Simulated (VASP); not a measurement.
TiCo3:

```
CELL_PARAMETERS angstrom
3.20546 0.00000 0.00000
0.00000 3.20546 0.00000
0.00000 0.00000 3.20546
ATOMIC_POSITIONS crystal
Ti 0.00000 0.00000 0.00000
Co 0.00000 0.50000 0.50000
Co 0.50000 0.00000 0.50000
Co 0.50000 0.50000 0.00000
```

Base run:

- Program: VASP 6.6.1
- Functional: PBEsol
- Potentials or basis: VASP PAW PBE potentials, release 64 (Ti_sv, Co)
- Cutoff: 520 eV
- k mesh: 12 × 12 × 12
- Occupations: gaussian, width 0.15 eV
- Spin: collinear spin, ferromagnetic start
- Starting moments: [1.0, 2.2, 2.2, 2.2] μB
- Fixed moment: 7.6 μB

Its results: pressure 187.1 GPa; site moments Ti +1.17; Co +2.10 μB.

Task: The run is repeated on the same cell with these changes: fixed moment from 7.6 μB to 2.28 μB; moments at the start from [1.0, 2.2, 2.2, 2.2] to [0.3, 0.66, 0.66, 0.66]. What comes out?

Result: Pressure 133.7 GPa; site moments Ti -0.10; Co +0.78 μB.

Caveats: the cell stands under pressure; the PAW data sets were made with another functional, which shifts forces and pressure a little; the total moment is fixed, so each spin has its own Fermi level and the state may be an excited one.

Of two timed runs behind this (PBEsol single point; inputs of 4 atoms), the shorter needed 71 s of wall time and the longer 3.5 min, on one MPI rank of Intel Xeon 6975P-C (Granite Rapids) or virtual AMD Turin. Launch command: `mpirun -np 1 vasp_std > vasp.out`. The hosts were shared, so the times are rough.
